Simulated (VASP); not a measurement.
Here is a VASP 6.6.1 calculation.

File INCAR:

```
  PREC = Accurate
  ENCUT = 600
  EDIFF = 1E-6
  ISMEAR = 0
  SIGMA = 0.022
  LREAL = F
  LASPH = T
  NELM = 120
  ALGO = Normal
  ISIF = 2
  LWAVE = F
  LCHARG = F
  GGA = PE
  NBANDS = 19
  GGA_COMPAT = F
```

The input KPOINTS:

```
Automatic mesh
0
Gamma
  9 9 9
```

The input POSCAR:

```
ZrO2
1.0
    0.0000000000      2.5450727058      2.5450727058
    2.5450727058      0.0000000000      2.5450727058
    2.5450727058      2.5450727058      0.0000000000
Zr O
1 2
Direct
    0.0000000000      0.0000000000      0.0000000000
    0.7500000000      0.7500000000      0.7500000000
    0.2500000000      0.2500000000      0.2500000000
```

Potentials or basis: VASP PAW PBE potentials, release 64 (Zr_sv, O).

The run is started by

```console
$ cat potpaw_PBE.64/Zr_sv/POTCAR potpaw_PBE.64/O/POTCAR > POTCAR
$ mpirun -np 1 vasp_std > vasp.out
```

What does it give for the pressure?

3.8 GPa.

What does it give for the band gap on the k mesh?

3.40 eV (least direct gap 3.88 eV).

Caveat: the cell stands under pressure; an odd mesh through Γ misses points on the zone boundary, where band edges can lie.

The PBE single point behind this (3 atoms in its input) took 34 s on one MPI rank of Intel Xeon 8259CL. The host was shared with other jobs.
